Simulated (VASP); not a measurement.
NiO:

```
Ni O
1.0
     1.43814    0.83031    2.33081
    -1.43814    0.83031    2.33081
     0.00000   -1.66062    2.33081
Ni O
1 1
Direct
  0.00000 0.00000 0.00000
  0.50000 0.50000 0.50000
```

```yaml
Program: VASP 6.6.1
Task: relaxation of cell and atoms
Functional: PBE
Potentials_or_basis: VASP PAW PBE potentials, release 64 (Ni, O)
Cutoff: 600 eV
k_mesh: 14 × 14 × 14
Occupations: gaussian, width 0.05 eV
Spin: no spin polarisation
```

At the start: pressure 18.2 GPa; volume 8.35 Å³/atom.

**Question.** How do energy, volume and symmetry change on relaxing?

**Answer.** Over 11 steps the energy falls by 34.1 meV/atom and the volume is 9.00 Å³/atom (+7.8 %); space group Fm-3m (No. 225, to 0.1 Å) before and after.

The path:
```csv
step,energy change (eV),largest force (eV/Å),pressure (GPa),volume (Å³)
1,0.0000,0.0000,18.19,16.70
2,-0.0289,0.0000,-10.55,19.10
3,-0.0680,0.0000,0.01,17.99
4,-0.0680,0.0000,-0.33,18.02
5,-0.0681,0.0000,0.15,17.97
6,-0.0681,0.0000,0.36,17.97
7,-0.0681,0.0000,-0.35,18.02
8,-0.0681,0.0000,-0.07,17.99
9,-0.0681,0.0000,-0.14,18.00
10,-0.0681,0.0000,-0.09,18.00
11,-0.0682,0.0000,-0.08,17.99
```

Final structure:
```
CELL_PARAMETERS angstrom
1.47077 0.84915 2.40137
-1.47077 0.84915 2.40137
0.00000 -1.69830 2.40137
ATOMIC_POSITIONS crystal
Ni 0.00000 0.00000 0.00000
O 0.50000 0.50000 0.50000
```

Caveat: the run has no spin polarisation.

The PBE cell relaxation behind this (2 atoms in its input) took 1.9 min on one MPI rank of Intel Xeon 6975P-C (Granite Rapids). The command was `mpirun -np 1 vasp_std > vasp.out`. The host was shared with other jobs.
